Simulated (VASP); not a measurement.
Here is a VASP 6.6.1 calculation.

Contents of INCAR:

```
ALGO = Normal
DIPOL = 0.5 0.5 0.500
EDIFF = 1E-6
ENCUT = 520
GGA = PE
GGA_COMPAT = False
IDIPOL = 3
ISIF = 2
ISMEAR = 0
LASPH = True
LCHARG = False
LDIPOL = True
LREAL = False
LWAVE = False
NBANDS = 76
NELM = 120
NELMDL = -8
PREC = Accurate
SIGMA = 0.03
```

File KPOINTS:

```
k-points
0
Gamma
  7 4 1
```

POSCAR

```
BN
1.0
    2.5541937079      0.0000000000      0.0000000000
    0.0000000000      4.2234699107      0.0000000000
    0.0000000000      0.0000000000     28.0093502526
B N
14 14
Direct
    0.5000000000     -0.0307547871      0.2581132106
    1.0000000000      0.5054135768      0.2722834852
    1.0000000000     -0.0060381818      0.3298557273
    0.5000000000      0.5011449936      0.3548611888
    0.5000000000     -0.0020053607      0.4079491796
    1.0000000000      0.4992114073      0.4342118887
    1.0000000000     -0.0012450542      0.4868053886
    0.5000000000      0.4987548559      0.5131961402
    0.5000000000     -0.0007883734      0.5657896318
    1.0000000000      0.4979946737      0.5920523697
    1.0000000000      0.0011451816      0.6451403331
    0.5000000000      0.4939619694      0.6701458377
    0.5000000000      0.0054138735      0.7277180322
    1.0000000000      0.4692454223      0.7418883518
    0.5000000000      0.6418154274      0.2519969681
    1.0000000000      0.1311621145      0.2729223243
    1.0000000000      0.6247472598      0.3293387932
    0.5000000000      0.1249335395      0.3547034135
    0.5000000000      0.6241217257      0.4080709570
    1.0000000000      0.1243057928      0.4340386359
    1.0000000000      0.6241864605      0.4869541380
    0.5000000000      0.1241867359      0.5130473797
    0.5000000000      0.6243057474      0.5659629020
    1.0000000000      0.1241219695      0.5919305847
    1.0000000000      0.6249336296      0.6452981223
    0.5000000000      0.1247473448      0.6706627495
    0.5000000000      0.6311623186      0.7270792204
    1.0000000000      0.1418157372      0.7480045872
```

Potentials or basis: VASP PAW PBE potentials, release 64 (B, N).

Launch:

```sh
$ cat potpaw_PBE.64/B/POTCAR potpaw_PBE.64/N/POTCAR > POTCAR
$ mpirun -np 1 vasp_std > vasp.out
```

(1) Predict the largest force.

(2) Predict the band gap on the k mesh.

## Answers

(1) 0.047 eV/Å.

(2) 3.93 eV (least direct gap 4.72 eV).

Timing: the PBE single point behind this (28 atoms in its input) took 13 min of wall time on one MPI rank of virtual AMD Turin. The host was shared, so the time is rough.
